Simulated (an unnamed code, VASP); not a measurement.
CF4: VASP beside the unnamed code

```
C F
1.0
     8.99588    0.00000    0.00000
     0.00000    8.99588    0.00000
     0.00000    0.00000    8.99588
C F
8 32
Direct
  0.04362 0.33203 0.64507
  0.45720 0.59265 0.99007
  0.06890 0.29649 0.16929
  0.23762 0.89900 0.55712
  0.81730 0.67009 0.45649
  0.95115 0.83115 0.03159
  0.51798 0.12182 0.16573
  0.64228 0.10837 0.70451
  0.93945 0.31458 0.54033
  0.06578 0.20272 0.71412
  0.17027 0.37706 0.58233
  0.99799 0.43398 0.74321
  0.51394 0.69124 0.89366
  0.56403 0.54560 0.08193
  0.34899 0.65706 0.06947
  0.40153 0.47620 0.91467
  0.14333 0.42340 0.19238
  0.92296 0.32076 0.18407
  0.09680 0.24715 0.03206
  0.11289 0.19476 0.26893
  0.27110 0.93926 0.69648
  0.09262 0.91988 0.53269
  0.31594 0.98190 0.46141
  0.27114 0.75527 0.53755
  0.79380 0.79823 0.38508
  0.95920 0.62906 0.43845
  0.78892 0.68799 0.60127
  0.72802 0.56521 0.40094
  0.03582 0.86404 0.91394
  0.94347 0.94907 0.12160
  0.81461 0.79499 0.98571
  0.01067 0.71661 0.10504
  0.63643 0.17878 0.09654
  0.47263 0.21575 0.27165
  0.40840 0.10148 0.06727
  0.55427 0.99134 0.22706
  0.73237 0.19638 0.78352
  0.59566 0.99623 0.78999
  0.52539 0.18689 0.65716
  0.71622 0.05401 0.58757
```

Alike in both runs: functional PBE; dispersion D3(BJ); k mesh 1 × 1 × 1; occupations fermi-dirac, width 0.02 eV; no spin polarisation.

The unnamed code relaxed the structure, and its values are those at the end. VASP's run is a single point on that final structure, the one shown.

|  | VASP | unnamed code |
| --- | --- | --- |
| version | VASP 6.6.1 | unnamed code |
| potentials or method | VASP PAW PBE potentials, release 64 (C, F) | scalar-relativistic, plane waves, PAW |
| plane-wave cutoff (eV) | 520 | 420 |
| valence electrons in the cell | 256 | 256 |

The unnamed code gave:

| Quantity | Value |
| --- | --- |
| rms of the force components (eV/Å) | 0.058 |

**Question.** What did VASP give for the same quantities?

**Answer.** rms of the force components (eV/Å): 0.196.

One of these differences is far larger than is usual between the two programs; its cause wasn't traced.

Cost of the runs:

- unnamed code: 38 s of wall time on 2 threads of an Arm Neoverse V1, started by `dft run input.yaml --threads 2 --pin off --max-ram 5120MiB --backend cpu --events-out ev --progress --plain --runs-dir out`.

Each run was timed once on a host shared with other jobs, which can slow it. The unnamed code's time covers its whole relaxation, of 8 steps. The unnamed code was a development build. These times show the scale of the cost.
